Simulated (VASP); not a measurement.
A run of VASP 6.6.1:

POSCAR

```
As
1.0
    4.5664000000      0.0000000000      0.0000000000
   -2.2832000000      3.9546200000      0.0000000000
    0.0000000000      0.0000000000      2.8337400000
As
2
Direct
    0.3333300000      0.6666700000      0.0000000000
    0.6666700000      0.3333300000      0.0000000000
```

File INCAR.step1:

```
ALGO = Normal ; EDIFF = 1E-5
ENCUT = 600 ; GGA = PE
ISMEAR = -1 ; LASPH = T
LCHARG = F ; LREAL = F
LWAVE = T ; NBANDS = 12
NELM = 80 ; PREC = Accurate
SIGMA = 0.05
```

The input INCAR.step2:

```
AEXX = 0.25 ; ALGO = Normal
EDIFF = 1E-7 ; EDIFFG = -0.01
ENCUT = 600 ; GGA = PS
HFSCREEN = 0.207 ; IBRION = 2
ISIF = 3 ; ISMEAR = -1
ISTART = 1 ; LASPH = T
LCHARG = F ; LHFCALC = T
LREAL = F ; LWAVE = F
NELM = 80 ; NSW = 60
PREC = Accurate ; PRECFOCK = Normal
SIGMA = 0.05
```

Contents of KPOINTS:

```
k-points
0
Gamma
  4 4 5
```

Potentials or basis: VASP PAW PBE potentials, release 64 (As).

The run is started by

```console
$ cat potpaw_PBE.64/As/POTCAR > POTCAR
$ cp INCAR.step1 INCAR
$ mpirun -np 1 vasp_std > vasp.out
$ cp INCAR.step2 INCAR
$ mpirun -np 1 vasp_std > vasp.out
```

Hardware: 1 thread of Intel(R) Xeon(R) Platinum 8259CL CPU @ 2.50GHz (Skylake/Cascade Lake), with other jobs on the host.

Problem. How long does it take, and how much memory?

Solution. Run time: 67 min on 1 thread of Intel(R) Xeon(R) Platinum 8259CL CPU @ 2.50GHz (Skylake/Cascade Lake), with other jobs on the host, peak memory 0.29 GiB. Counts: k points 21, ion steps 7.
